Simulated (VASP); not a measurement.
Input of a VASP 6.6.1 run:

File INCAR:

```
ALGO = Normal
DIPOL = 0.5 0.5 0.500
EDIFF = 1E-6
ENCUT = 520
IDIPOL = 3
ISIF = 2
ISMEAR = 0
LASPH = True
LCHARG = False
LDIPOL = True
LREAL = False
LWAVE = False
NBANDS = 66
NELM = 80
PREC = Accurate
SIGMA = 0.05
```

KPOINTS

```
Automatic mesh
0
Gamma
  9 6 1
  0.5 0.5 0
```

File POSCAR:

```
InP
1.0
    4.1210459678      0.0000000000      0.0000000000
    0.0000000000      5.8280390988      0.0000000000
    0.0000000000      0.0000000000     25.3026149195
In P
6 6
Direct
    0.5000000000      0.5000000000      0.2964120516
    0.0000000000      0.0000000000      0.3778472310
    0.5000000000      0.5000000000      0.4592824103
    0.0000000000      0.0000000000      0.5407175897
    0.5000000000      0.5000000000      0.6221527690
    0.0000000000      0.0000000000      0.7035879484
    0.0000000000      0.2500000000      0.2964120516
    0.5000000000      0.7500000000      0.3778472310
    0.0000000000      0.2500000000      0.4592824103
    0.5000000000      0.7500000000      0.5407175897
    0.0000000000      0.2500000000      0.6221527690
    0.5000000000      0.7500000000      0.7035879484
```

Potentials or basis: VASP PAW LDA potentials, release 64 (In_d, P).

Launch:

```sh
$ cat potpaw_LDA.64/In_d/POTCAR potpaw_LDA.64/P/POTCAR > POTCAR
$ mpirun -np 1 vasp_std > vasp.out
```

Task: What does it give for the band gap on the k mesh?

Result: 0.68 eV (least direct gap 0.70 eV).

Task: What does it give for the largest force?

Result: 1.546 eV/Å.

Forces in eV/Å, atoms in the order of the input:
```
In   0.000 -1.047  1.137
In   0.000  0.264  0.061
In   0.000 -0.151  0.097
In   0.000 -0.151 -0.097
In   0.000  0.264 -0.061
In   0.000 -1.047 -1.137
P    0.000  0.296 -1.050
P    0.000  0.546 -0.374
P    0.000  0.092  0.171
P    0.000  0.092 -0.171
P    0.000  0.546  0.374
P    0.000  0.296  1.050
```

Caveat: semilocal functionals underestimate gaps, and a narrow one can read as zero; spin-orbit coupling is left out, which moves the levels of the heavy elements.

Timing: the LDA single point behind this (12 atoms in its input) took 17 min (wall time) on one MPI rank of virtual AMD Turin. The host was shared with other jobs, which can slow a run.
